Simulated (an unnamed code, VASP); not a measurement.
# One calculation of Ti, two programs

The input INCAR:

```
PREC = Accurate ; ENCUT = 520
EDIFF = 1E-6 ; ISMEAR = -1
SIGMA = 0.1 ; LREAL = F
LASPH = T ; NELM = 60
ALGO = Normal ; ISIF = 2
LWAVE = F ; LCHARG = F
GGA = CA ; NBANDS = 19
```

Contents of KPOINTS:

```
regular mesh
0
Gamma
  11 11 11
```

The input POSCAR:

```
Ti
1.0
    0.0000000000      2.6069610848      2.6069610848
    2.6069610848      0.0000000000      2.6069610848
    2.6069610848      2.6069610848      0.0000000000
Ti
2
Direct
    0.1250000000      0.1250000000      0.1250000000
    0.8750000000      0.8750000000      0.8750000000
```

Input for the unnamed code:

```yaml
crystal:
  lattice:
    - [0.0, 2.6069610848, 2.6069610848]
    - [2.6069610848, 0.0, 2.6069610848]
    - [2.6069610848, 2.6069610848, 0.0]
  atoms:
    - { symbol: Ti, position: [0.125, 0.125, 0.125] }
    - { symbol: Ti, position: [0.875, 0.875, 0.875] }
hamiltonian:
  xc: lda
  pseudopotentials:
    kind: paw
    paw:
      Ti: "pseudopotentials/Ti.paw"
basis:
  ecutwfc: 420
  fft_grid_basis: typed
kpoints:
  mp_grid: { grid: [11, 11, 11], shift: [0, 0, 0] }
magnetization:
  spin_polarized: false
scf:
  occupations: { method: fermi_dirac, width: 0.1 }
  lower_state_search: "off"
output:
  stress: true
```

Alike in both runs: task single point; functional LDA; k mesh 11 × 11 × 11; occupations fermi-dirac, width 0.1 eV; no spin polarisation.

```csv
,VASP,unnamed code
version,VASP 6.6.1,unnamed code
potentials or method,"VASP PAW LDA potentials, release 64 (Ti_sv), cutoff 520 eV","plane waves (420 eV) with PAW, scalar-relativistic"
valence electrons in the cell,24,24
```

```csv
,VASP,unnamed code,unnamed code less VASP
pressure (GPa),4.2,3.4,-0.86
```

LDA's correlation is that of Perdew and Zunger in VASP and of Perdew and Wang (1992) in the unnamed code.

Run times:

|  | unnamed code | VASP |
| --- | --- | --- |
| wall time | 0.99 s | not given |
| run on | 2 threads | 1 core |
| processor | Arm Neoverse V1 | Intel Xeon 6975P-C (Granite Rapids) |
| launch command | not recorded | `mpirun -np 1 vasp_std > vasp.out` |

Each time is that of a single run on a shared host, so it is rough. A run may also have computed things that aren't shown. The unnamed code was a development build.
